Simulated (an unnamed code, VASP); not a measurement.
# Si2N in VASP and in the unnamed code

The input INCAR:

```
ALGO = Normal
EDIFF = 1E-7
EDIFFG = -0.04
ENCUT = 910
GGA = PE
GGA_COMPAT = False
IBRION = 2
ISIF = 3
ISMEAR = 0
LASPH = True
LCHARG = False
LREAL = False
LWAVE = False
NELM = 120
NELMIN = 4
NSW = 90
PREC = Accurate
SIGMA = 0.1
```

The input KPOINTS:

```
k-points
0
Gamma
  4 4 6
```

File POSCAR:

```
Si2N
1.0
    4.9539022132      0.0000000000      0.0000000000
    0.0000000000      4.9539022132      0.0000000000
    0.0000000000      0.0000000000      3.1908133759
Si N
4 2
Direct
    0.3060000000      0.3060000000      0.0000000000
    0.1940000000      0.8060000000      0.5000000000
    0.6940000000      0.6940000000      0.0000000000
    0.8060000000      0.1940000000      0.5000000000
    0.0000000000      0.0000000000      0.0000000000
    0.5000000000      0.5000000000      0.5000000000
```

Input for the unnamed code:

```yaml
crystal:
  lattice:
    - [4.9539022132, 0.0, 0.0]
    - [0.0, 4.9539022132, 0.0]
    - [0.0, 0.0, 3.1908133759]
  atoms:
    - { symbol: Si, position: [0.306, 0.306, 0.0] }
    - { symbol: Si, position: [0.194, 0.806, 0.5] }
    - { symbol: Si, position: [0.694, 0.694, 0.0] }
    - { symbol: Si, position: [0.806, 0.194, 0.5] }
    - { symbol: "N", position: [0.0, 0.0, 0.0] }
    - { symbol: "N", position: [0.5, 0.5, 0.5] }
basis:
  ecutwfc: 420
kpoints:
  mp_grid: { grid: [4, 4, 6] }
hamiltonian:
  xc: pbe
scf:
  occupations: { method: gaussian, width: 0.1 }
  lower_state_search: "off"
output:
  forces: true
  stress: true
  eigenvalues: true
relax:
  adjacent_minimum: "off"
  f_tol: 0.04
  max_steps: 70
  cell: { stress_tol: 0.4 }
```

Alike in both runs: task relaxation of cell and atoms; functional PBE; k mesh 4 × 4 × 6; occupations gaussian, width 0.1 eV; no spin polarisation.

|  | VASP | unnamed code |
| --- | --- | --- |
| version | VASP 6.6.1 | unnamed code |
| potentials or method | VASP PAW PBE potentials, release 64 (Si, N_h), cutoff 910 eV | scalar-relativistic, plane waves, PAW |
| valence electrons in the cell | 26 | 26 |

```tsv
	VASP	unnamed code	unnamed code less VASP
gap on the k mesh at the Fermi level, each at its own relaxed structure (eV)	none	none	-
relaxed volume (Å³/atom)	16.53	18.61	+2.082
relaxed cell length with the largest relative difference (Å)	6.197	6.567	+0.3701
```

A gap of «none» marks a metal or a gap that the smearing closes. One of these differences is far larger than is usual between the two programs; its cause wasn't traced.

Noted on VASP's run: the cutoff is short for stress, so the pressure is rough; the volume moved by over 15 %.

How long it took:

- unnamed code: 30 s of wall time on 1 thread of an Intel Xeon 6975P-C (Granite Rapids), started by `dft run input.yaml --threads 1 --pin off --max-ram 2560MiB --backend cpu --events-out ev --progress --plain --runs-dir out`.

Each time is that of a single run on a shared host, so it is rough. The unnamed code's time covers its whole relaxation, of 20 steps. The unnamed code was a development build. These times show the scale of the cost.
